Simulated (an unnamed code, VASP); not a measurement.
**BaTiO3: VASP beside the unnamed code**

```xyz
5
Lattice="3.9499 0.0000 0.0000 0.0000 2.8290 2.8393 0.0000 -2.8290 2.8393" Properties=species:S:1:pos:R:3 pbc="T T T"
Ba    0.0000    0.0000    0.0014
Ti    1.9750    0.0000    2.8805
O     1.9750    1.4006    4.2045
O     1.9750   -1.4006    4.2045
O     0.0000    0.0000    2.7914
```

Change from the starting cell: polar distortion scaled by 0.55.

Alike in both runs: task single point; functional PBEsol; k mesh 10 × 10 × 10; no spin polarisation.

|  | VASP | unnamed code |
| --- | --- | --- |
| version | VASP 6.6.1 | unnamed code |
| potentials or method | VASP PAW PBE potentials, release 64 (Ba_sv, Ti_sv, O) | scalar-relativistic, plane waves, PAW |
| plane-wave cutoff (eV) | 600 | 420 |
| occupations | gaussian, width 0.01 eV | fixed |
| valence electrons in the cell | 40 | 40 |

```csv
,VASP,unnamed code,unnamed code less VASP
gap on the k mesh at the Fermi level (eV),1.84,1.90,+0.067
least direct gap on the mesh (eV),2.05,2.07,+0.021
pressure (GPa),0.1,-1.7,-1.72
"traceless stress, the component that is largest in VASP (GPa)",1.40,1.37,-0.035
rms of the force components (eV/Å),0.081,0.088,+0.0073
```

VASP's potentials were made for PBE, not for PBEsol, and the unnamed code warns of the same on its side. Atom by atom the forces differ by 0.010 eV/Å (rms over components).

Neither program's run includes spin-orbit coupling.

Run times:

- unnamed code: 11 s of wall time on 4 threads of an Intel Xeon 6975P-C (Granite Rapids), started by `dft run input.yaml --threads 4 --pin off --max-ram 10240MiB --backend cpu --events-out ev --progress --plain --runs-dir out`.

Each run was timed once on a host shared with other jobs, which can slow it. A run may also have computed things that aren't shown. The unnamed code was a development build.
